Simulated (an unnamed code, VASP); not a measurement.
**Two plane-wave programs on Sn2Bi2S**

```xyz
5
Lattice="5.4281 0.0000 0.0000 0.0000 5.4281 0.0000 0.0000 0.0000 8.6428" Properties=species:S:1:pos:R:3 pbc="T T T"
Sn    2.7141    0.0000    0.0000
Sn    0.0000    2.7141    0.0000
Bi    2.7141    2.7141    5.7558
Bi    2.7141    2.7141    2.8869
S     2.7141    2.7141    0.0000
```

Alike in both runs: functional PBE; k mesh 4 × 4 × 4; occupations gaussian, width 0.1 eV; no spin polarisation.

The unnamed code relaxed the structure, and its values are those at the end. VASP's run is a single point on that final structure, the one shown.

|  | VASP | unnamed code |
| --- | --- | --- |
| version | VASP 6.6.1 | unnamed code |
| potentials or method | VASP PAW PBE potentials, release 64 (Sn_d, Bi_d, S) | scalar-relativistic, plane waves, PAW |
| plane-wave cutoff (eV) | 520 | 420 |
| valence electrons in the cell | 64 | 64 |

```csv
,VASP,unnamed code,unnamed code less VASP
gap on the k mesh at the Fermi level (eV),none,none,-
pressure (GPa),-0.1,0.0,+0.05
rms of the force components (eV/Å),0.005,0.005,+0.0005
```

A gap of «none» marks a metal or a gap that the smearing closes. The functional is the same, so the differences come from potentials, cutoffs and numerics.

Spin-orbit coupling is off throughout.

Cost of the runs:

|  | unnamed code | VASP |
| --- | --- | --- |
| wall time | 5.6 min | not given |
| run on | 1 thread | 1 core |
| processor | Intel Xeon at 2.5 GHz (Skylake/Cascade Lake) | Intel Xeon Platinum 8259CL (Skylake/Cascade Lake) |
| launch command | `dft run input.yaml --threads 1 --pin off --max-ram 2560MiB --backend cpu --events-out ev --progress --plain --runs-dir out` | `mpirun -np 1 vasp_std > vasp.out` |

Each time is that of a single run on a shared host, so it is rough. The unnamed code's time covers its whole relaxation, of 13 steps. The unnamed code was a development build. These times show the scale of the cost.
